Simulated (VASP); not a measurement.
# CoC (Pm-3m) in VASP: single point with PBE+U

Aim: the single point of CoC with PBE+U.

Everything below comes from runs of VASP 6.6.1. Logs are shortened: lines on timing, memory, paths and dates and some standing lists are left out, and cuts for length are marked.

## 1. The cell of the first run

It takes space group Pm-3m (No. 221, cubic). The conventional cell has a = 2.569 Å, b = 2.569 Å, c = 2.569 Å, α = 90.00°, β = 90.00°, γ = 90.00°. Within 2.9 Å of Co (site symmetry m-3m) lie 8 C at 2.22 Å and 6 Co at 2.57 Å. C (site symmetry m-3m) has 8 Co at 2.22 Å and 6 C at 2.57 Å within 2.9 Å.

## 2. Single point, PBE+U

File INCAR:

```
ALGO     = Normal         # electronic algorithm
EDIFF    = 1E-6           # SCF threshold, eV
ENCUT    = 600            # plane-wave cutoff, eV
GGA      = PE             # functional
GGA_COMPAT= F            
ISIF     = 2              # what is computed and relaxed
ISMEAR   = -1             # smearing method
LASPH    = T              # aspherical terms in the spheres
LCHARG   = T              # write CHGCAR
LDAU     = T              # DFT+U
LDAUJ    = 0 0          
LDAUL    = 2 -1           # shell
LDAUPRINT= 1            
LDAUTYPE = 2            
LDAUU    = 4 0            # U, eV
LELF     = T              # ELF
LMAXMIX  = 4              # l up to which the mixer works
LREAL    = F              # projectors in reciprocal space
LVHAR    = T            
LWAVE    = F              # write WAVECAR
NBANDS   = 21             # bands
NELM     = 200            # most SCF steps
PREC     = Accurate       # precision mode
SIGMA    = 0.05           # smearing width, eV
```

File KPOINTS:

```
k-points
0
Gamma
  4 4 2
```

File POSCAR:

```
CoC
1.0
    2.5690000000      0.0000000000      0.0000000000
    0.0000000000      2.5690000000      0.0000000000
    0.0000000000      0.0000000000      5.1380000000
Co C
2 2
Direct
    0.0000000000      0.0000000000      0.0000000000
    0.0000000000      0.0000000000      0.5000000000
    0.5000000000      0.5000000000      0.2500000000
    0.5000000000      0.5000000000      0.7500000000
```

Potentials or basis: VASP PAW PBE potentials, release 64 (Co, C).

Command:

```bash
$ cat potpaw_PBE.64/Co/POTCAR potpaw_PBE.64/C/POTCAR > POTCAR
$ mpirun -np 1 vasp_std > vasp.out
```

OUTCAR:

```text
EDIFF = 1E-6
   ENCUT = 600
   GGA = PE
   ISIF = 2
   ISMEAR = -1
   LASPH = T
   LREAL = F
   NELM = 200
   PREC = Accurate

 ion  position               nearest neighbor table
   1  0.000  0.000  0.000-   3 2.22   4 2.22   3 2.22   4 2.22   3 2.22   4 2.22   3 2.22   4 2.22
                             2 2.57   2 2.57
   2  0.000  0.000  0.500-   3 2.22   4 2.22   3 2.22   4 2.22   3 2.22   4 2.22   3 2.22   4 2.22
                             1 2.57   1 2.57
   3  0.500  0.500  0.250-   1 2.22   2 2.22   1 2.22   2 2.22   1 2.22   2 2.22   1 2.22   2 2.22

   4  0.500  0.500  0.750-   1 2.22   2 2.22   1 2.22   2 2.22   1 2.22   2 2.22   1 2.22   2 2.22

  LATTYP: Found a simple tetragonal cell.
 ALAT       =     2.5690000000
 C/A-ratio  =     2.0000000000

  Lattice vectors:

 A1 = (   2.5690000000,   0.0000000000,   0.0000000000)
 A2 = (   0.0000000000,   2.5690000000,   0.0000000000)
 A3 = (   0.0000000000,   0.0000000000,   5.1380000000)

Analysis of symmetry for initial positions (statically):
=====================================================================
 Subroutine PRICEL returns following result:

  LATTYP: Found a simple cubic cell.
 ALAT       =     2.5690000000

  Lattice vectors:

 A1 = (   2.5690000000,   0.0000000000,   0.0000000000)
 A2 = (   0.0000000000,   2.5690000000,   0.0000000000)
 A3 = (   0.0000000000,   0.0000000000,   2.5690000000)

   2 primitive cells build up your supercell.

 Routine SETGRP: Setting up the symmetry group for a
 simple tetragonal supercell.

 Subroutine GETGRP returns: Found 16 space group operations
 (whereof 16 operations were pure point group operations)
 out of a pool of 16 trial point group operations.

The static configuration has the point symmetry D_4h.

Analysis of symmetry for dynamics (positions and initial velocities):
=====================================================================
 Subroutine PRICEL returns following result:

  LATTYP: Found a simple cubic cell.
 ALAT       =     2.5690000000

  Lattice vectors:

 A1 = (   2.5690000000,   0.0000000000,   0.0000000000)
 A2 = (   0.0000000000,   2.5690000000,   0.0000000000)
 A3 = (   0.0000000000,   0.0000000000,   2.5690000000)

   2 primitive cells build up your supercell.

 Routine SETGRP: Setting up the symmetry group for a
 simple tetragonal supercell.

 Subroutine GETGRP returns: Found 16 space group operations
 (whereof 16 operations were pure point group operations)
 out of a pool of 16 trial point group operations.

The dynamic configuration has the point symmetry D_4h.

 Subroutine INISYM returns: Found 16 space group operations
 (whereof 16 operations are pure point group operations),
 and found     2 'primitive' translations

----------------------------------------------------------------------------------------

                                     Primitive cell

  volume of cell :      16.9548

  direct lattice vectors                    reciprocal lattice vectors
[... 96 lines left out ...]
  Fermi-wavevector in a.u.,A,eV,Ry     =   1.498391  2.831549 30.547471  2.245176
  Thomas-Fermi vector in A             =   2.610156
   LORBIT       =      0    0 simple, 1 ext, 2 COOP (PROOUT), +10 PAW based schemes
 LDA+U is selected, type is set to LDAUTYPE =  2
   angular momentum for each species LDAUL =     2   -1
   U (eV)           for each species LDAUU =   4.0  0.0
   J (eV)           for each species LDAUJ =   0.0  0.0
   GGA     = PE    functional components
   LHFCALC =     F    Hartree Fock is set to
   AEXX    =    0.0000 exact exchange contribution
   IVDW    =     0    specifies the selected vdW correction
   LEPSILON=     F    determine dielectric tensor
   LRPA    =     F    only Hartree local field effects (RPA)
 non-spin polarized calculation
  energy-cutoff  :      600.00
  volume of cell :       33.91
 maximum number of plane-waves:      1173
 NGX is ok and might be reduce to    24

atom =   1  type =  1  l = 2

 onsite density matrix

spin component  1

  0.7128  0.0000  0.0000  0.0000  0.0000
  0.0000  0.7128  0.0000 -0.0000  0.0000
  0.0000  0.0000  0.8236 -0.0000 -0.0000
  0.0000 -0.0000 -0.0000  0.7128  0.0000
  0.0000  0.0000 -0.0000  0.0000  0.8236

spin component  2

  0.7128  0.0000  0.0000  0.0000  0.0000
  0.0000  0.7128  0.0000 -0.0000  0.0000
  0.0000  0.0000  0.8236 -0.0000 -0.0000
  0.0000 -0.0000 -0.0000  0.7128  0.0000
  0.0000  0.0000 -0.0000  0.0000  0.8236

 occupancies and eigenvectors

  o =  0.7128  v =  1.0000  0.0000  0.0000  0.0000  0.0000  0.0000  0.0000  0.0000  0.0000  0.0000      0.0000  0.0000  0.0000  0.0000  0.0000  0.0000  0.0000  0.0000  0.0000  0.0000
  o =  0.7128  v =  0.0000  0.0000  0.0000  0.0000  0.0000  1.0000  0.0000  0.0000  0.0000  0.0000      0.0000  0.0000  0.0000  0.0000  0.0000  0.0000  0.0000  0.0000  0.0000  0.0000
  o =  0.7128  v =  0.0000 -0.2136  0.0000  0.9769  0.0000  0.0000  0.0000  0.0000  0.0000  0.0000      0.0000  0.0000  0.0000  0.0000  0.0000  0.0000  0.0000  0.0000  0.0000  0.0000
  o =  0.7128  v =  0.0000  0.0000  0.0000  0.0000  0.0000  0.0000 -0.2136  0.0000  0.9769  0.0000      0.0000  0.0000  0.0000  0.0000  0.0000  0.0000  0.0000  0.0000  0.0000  0.0000
  o =  0.7128  v =  0.0000 -0.9769  0.0000 -0.2136  0.0000  0.0000  0.0000  0.0000  0.0000  0.0000      0.0000  0.0000  0.0000  0.0000  0.0000  0.0000  0.0000  0.0000  0.0000  0.0000
  o =  0.7128  v =  0.0000  0.0000  0.0000  0.0000  0.0000  0.0000 -0.9769  0.0000 -0.2136  0.0000      0.0000  0.0000  0.0000  0.0000  0.0000  0.0000  0.0000  0.0000  0.0000  0.0000
  o =  0.8236  v =  0.0000  0.0000  0.0000  0.0000  0.0000  0.0000  0.0000  1.0000  0.0000  0.0000      0.0000  0.0000  0.0000  0.0000  0.0000  0.0000  0.0000  0.0000  0.0000  0.0000
  o =  0.8236  v =  0.0000  0.0000  1.0000  0.0000  0.0000  0.0000  0.0000  0.0000  0.0000  0.0000      0.0000  0.0000  0.0000  0.0000  0.0000  0.0000  0.0000  0.0000  0.0000  0.0000
  o =  0.8236  v =  0.0000  0.0000  0.0000  0.0000  0.0000  0.0000 -0.0000  0.0000  0.0000 -1.0000      0.0000  0.0000  0.0000  0.0000  0.0000  0.0000  0.0000  0.0000  0.0000  0.0000
  o =  0.8236  v =  0.0000 -0.0000  0.0000  0.0000 -1.0000  0.0000  0.0000  0.0000  0.0000  0.0000      0.0000  0.0000  0.0000  0.0000  0.0000  0.0000  0.0000  0.0000  0.0000  0.0000

atom =   2  type =  1  l = 2

 onsite density matrix

spin component  1

  0.7128  0.0000 -0.0000  0.0000 -0.0000
  0.0000  0.7128  0.0000 -0.0000  0.0000
 -0.0000  0.0000  0.8236 -0.0000 -0.0000
  0.0000 -0.0000 -0.0000  0.7128 -0.0000
 -0.0000  0.0000 -0.0000 -0.0000  0.8236

spin component  2

  0.7128  0.0000 -0.0000  0.0000 -0.0000
  0.0000  0.7128  0.0000 -0.0000  0.0000
 -0.0000  0.0000  0.8236 -0.0000 -0.0000
  0.0000 -0.0000 -0.0000  0.7128 -0.0000
 -0.0000  0.0000 -0.0000 -0.0000  0.8236

 occupancies and eigenvectors

  o =  0.7128  v =  1.0000  0.0000  0.0000  0.0000  0.0000  0.0000  0.0000  0.0000  0.0000  0.0000      0.0000  0.0000  0.0000  0.0000  0.0000  0.0000  0.0000  0.0000  0.0000  0.0000
  o =  0.7128  v =  0.0000  0.0000  0.0000  0.0000  0.0000  1.0000  0.0000  0.0000  0.0000  0.0000      0.0000  0.0000  0.0000  0.0000  0.0000  0.0000  0.0000  0.0000  0.0000  0.0000
  o =  0.7128  v =  0.0000 -0.9979  0.0000  0.0646  0.0000  0.0000  0.0000  0.0000  0.0000  0.0000      0.0000  0.0000  0.0000  0.0000  0.0000  0.0000  0.0000  0.0000  0.0000  0.0000
  o =  0.7128  v =  0.0000  0.0000  0.0000  0.0000  0.0000  0.0000 -0.9979  0.0000  0.0646  0.0000      0.0000  0.0000  0.0000  0.0000  0.0000  0.0000  0.0000  0.0000  0.0000  0.0000
  o =  0.7128  v =  0.0000 -0.0646  0.0000 -0.9979 -0.0000  0.0000  0.0000  0.0000  0.0000  0.0000      0.0000  0.0000  0.0000  0.0000  0.0000  0.0000  0.0000  0.0000  0.0000  0.0000
  o =  0.7128  v =  0.0000  0.0000  0.0000  0.0000  0.0000  0.0000 -0.0646  0.0000 -0.9979 -0.0000      0.0000  0.0000  0.0000  0.0000  0.0000  0.0000  0.0000  0.0000  0.0000  0.0000
  o =  0.8236  v =  0.0000  0.0000  0.0000  0.0000  0.0000  0.0000 -0.0000 -1.0000 -0.0000 -0.0000      0.0000  0.0000  0.0000  0.0000  0.0000  0.0000  0.0000  0.0000  0.0000  0.0000
  o =  0.8236  v =  0.0000 -0.0000 -1.0000 -0.0000 -0.0000  0.0000  0.0000  0.0000  0.0000  0.0000      0.0000  0.0000  0.0000  0.0000  0.0000  0.0000  0.0000  0.0000  0.0000  0.0000
  o =  0.8236  v =  0.0000  0.0000  0.0000  0.0000  0.0000  0.0000  0.0000 -0.0000 -0.0000  1.0000      0.0000  0.0000  0.0000  0.0000  0.0000  0.0000  0.0000  0.0000  0.0000  0.0000
  o =  0.8236  v =  0.0000  0.0000 -0.0000 -0.0000  1.0000  0.0000  0.0000  0.0000  0.0000  0.0000      0.0000  0.0000  0.0000  0.0000  0.0000  0.0000  0.0000  0.0000  0.0000  0.0000

 number of electron      26.0000002 magnetization

 Free energy of the ion-electron system (eV)
  ---------------------------------------------------
  ext. energy  EPLUGINS =         0.00000000
  ---------------------------------------------------
  free energy    TOTEN  =       -19.62998289 eV

  energy without entropy =      -19.58602009  energy(sigma->0) =      -19.60800149

 E-fermi :   9.6111     XC(G=0): -13.4360

 val. band max:        9.6041095898   @ k =   0.0000   0.0000   0.0000
 cond. band min:       9.7447188823   @ k =   0.2500   0.2500   0.0000
 fundamental gap:      0.1406092925
 Fermi energy:         9.6110515578

 k-point     1 :       0.0000    0.0000    0.0000
  band No.  band energies     occupation
      1      -5.1130      2.00000
      2      -1.7944      2.00000
      3       1.5619      2.00000
      4       5.8831      2.00000
      5       5.8831      2.00000
      6       6.3790      2.00000
[... 277 lines left out ...]
     20      16.2316      0.00000
     21      20.9280      0.00000

------------------------ aborting loop because EDIFF is reached ----------------------------------------

  FORCE on cell =-STRESS in cart. coord.  units (eV):
  Direction    XX          YY          ZZ          XY          YZ          ZX
  --------------------------------------------------------------------------------------
  -------------------------------------------------------------------------------------
  Total       -6.3262315     -6.3262315     -6.3270110      0.0000000      0.0000000      0.0000000
  in kB     -298.9051196   -298.9051196   -298.9419499      0.0000000      0.0000000      0.0000000
  external PRESSURE =    -298.9173964 kB  Pullay stress =       0.0000000 kB

 VOLUME and BASIS-vectors are now :
 -----------------------------------------------------------------------------
  energy-cutoff  :      600.00
  volume of cell :       33.91
      direct lattice vectors                 reciprocal lattice vectors
     2.569000000  0.000000000  0.000000000     0.389256520  0.000000000  0.000000000
     0.000000000  2.569000000  0.000000000     0.000000000  0.389256520  0.000000000
     0.000000000  0.000000000  5.138000000     0.000000000  0.000000000  0.194628260

 POSITION                                       TOTAL-FORCE (eV/Angst)
 -----------------------------------------------------------------------------------
      0.00000      0.00000      0.00000        -0.000000     -0.000000      0.000000
      0.00000      0.00000      2.56900        -0.000000     -0.000000     -0.000000
      1.28450      1.28450      1.28450         0.000000      0.000000      0.000000
      1.28450      1.28450      3.85350         0.000000      0.000000      0.000000
 -----------------------------------------------------------------------------------
    total drift:                                0.000000     -0.000000      0.000000

  FREE ENERGIE OF THE ION-ELECTRON SYSTEM (eV)
  ---------------------------------------------------
  free  energy   TOTEN  =       -19.6299828906 eV

  energy  without entropy=      -19.5860200948  energy(sigma->0) =      -19.60800149
```

Wall time 26 s (1 thread of Intel Xeon 8481C, shared host); peak memory 0.16 GiB.

What came out:

```
Free energy            : -19.6300 eV
Pressure               : -29.9 GPa
Band gap on the k mesh : zero (bands 13 and 14 overlap by 1.05 eV)
```

Eigenvalues of the final occupation matrices:
| site | spin | trace | eigenvalues |
| --- | --- | --- | --- |
| site 1 d | 1 | 3.79 | 0.71 0.71 0.71 0.82 0.82 |
| site 1 d | 2 | 3.79 | 0.71 0.71 0.71 0.82 0.82 |
| site 2 d | 1 | 3.79 | 0.71 0.71 0.71 0.82 0.82 |
| site 2 d | 2 | 3.79 | 0.71 0.71 0.71 0.82 0.82 |

Caveat: the k points lie up to 0.61 Å⁻¹ apart, too coarse for converged energies and pressures of a metal; the run has no spin polarisation; U without spin polarisation on a metal has little footing; the U is typed as a test and isn't derived for this compound.

The gap in the log of VASP goes by the Fermi energy; the results here count the filled bands.